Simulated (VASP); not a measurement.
Write the native input for VASP 6.6.1 that does the following.

| Property | Result |
| --- | --- |
| Task | single point |
| Functional | PBE |
| Potentials or basis | VASP PAW PBE potentials, release 64 (Al, As) |
| Cutoff | 500 eV |
| k mesh | 4 × 4 × 3 |
| Occupations | gaussian, width 0.2 eV |
| Spin | no spin polarisation |
| Dipole correction | no |
| Further INCAR settings | ALGO = Normal; EDIFF = 1e-06; NBANDS = 19 |

The structure of Al5As lies in POSCAR:

```
Al5As
1.0
    5.1745538168      0.0000000000      0.0000000000
    0.0000000000      5.1094141721      0.0000000000
    0.0000000000      0.0000000000      6.9719126946
Al As
5 1
Direct
    0.0000000000      0.5000000000      0.3247971720
    0.0000000000      0.5000000000      0.6752028280
    0.0000000000      0.7519637141      0.0000000000
    0.0000000000      0.2480362859      0.0000000000
    0.5000000000      0.0000000000      0.5000000000
    0.0000000000      0.0000000000      0.5000000000
```

The cell was generated, and may not be a known phase.

The input as run:

INCAR

```
SYSTEM = Al5As
  ALGO = Normal
  EDIFF = 1E-6
  ENCUT = 500
  GGA = PE
  GGA_COMPAT = .False.
  ISIF = 2
  ISMEAR = 0
  LASPH = .True.
  LCHARG = .False.
  LREAL = .False.
  LWAVE = .False.
  NBANDS = 19
  NELM = 120
  PREC = Accurate
  SIGMA = 0.2
```

KPOINTS

```
k-points
0
Gamma
  4 4 3
  0 0 0
```

Potentials or basis: VASP PAW PBE potentials, release 64 (Al, As).

Command:

```console
$ cat potpaw_PBE.64/Al/POTCAR potpaw_PBE.64/As/POTCAR > POTCAR
$ mpirun -np 1 vasp_std > vasp.out
```

It gave:

```yaml
Pressure: 0.0 GPa
Largest_force: 0.012 eV/Å
Band_gap_on_the_k_mesh: zero (bands 10 and 11 overlap by 1.64 eV)
```

It took 39 s on 1 thread of Intel Xeon 8481C, with other jobs on the host, peak memory 0.27 GiB.
